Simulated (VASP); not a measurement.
Cu:

```xyz
1
Lattice="0.0000 1.8075 1.8075 1.8075 0.0000 1.8075 1.8075 1.8075 0.0000" Properties=species:S:1:pos:R:3 pbc="T T T"
Cu    0.0000    0.0000    0.0000
```

Base run:

| Item | Value |
| --- | --- |
| Program | VASP 6.6.1 |
| Functional | RPBE |
| Potentials or basis | VASP PAW PBE potentials, release 64 (Cu) |
| Cutoff | 600 eV |
| k mesh | 13 × 13 × 13 |
| Occupations | fermi-dirac, width 0.05 eV |
| Spin | no spin polarisation |

Its results: band gap on the k mesh zero (an odd number of electrons rules out a gap without spin polarisation); pressure 7.3 GPa.

The run is repeated on the same cell with these changes: functional from RPBE to B3LYP; cutoff from 600 eV to 520 eV; k mesh from 13 × 13 × 13 to 7 × 7 × 7. What comes out?

Band gap on the k mesh zero (an odd number of electrons rules out a gap without spin polarisation); pressure 8.0 GPa.

Several settings changed at once.

Caveats: some runs use coarse meshes; the PAW data sets were made with another functional, which shifts forces and pressure a little; the cell stands under pressure (at least some runs).

Wall times: RPBE single point, 8 s on one MPI rank of Intel Xeon Platinum 8488C (Sapphire Rapids); B3LYP single point, 24 min on one MPI rank of virtual AMD Turin. Launch command: `mpirun -np 1 vasp_std > vasp.out`. The times give a sense of scale, and aren't a controlled comparison. The hosts were shared with other jobs, which can slow a run.
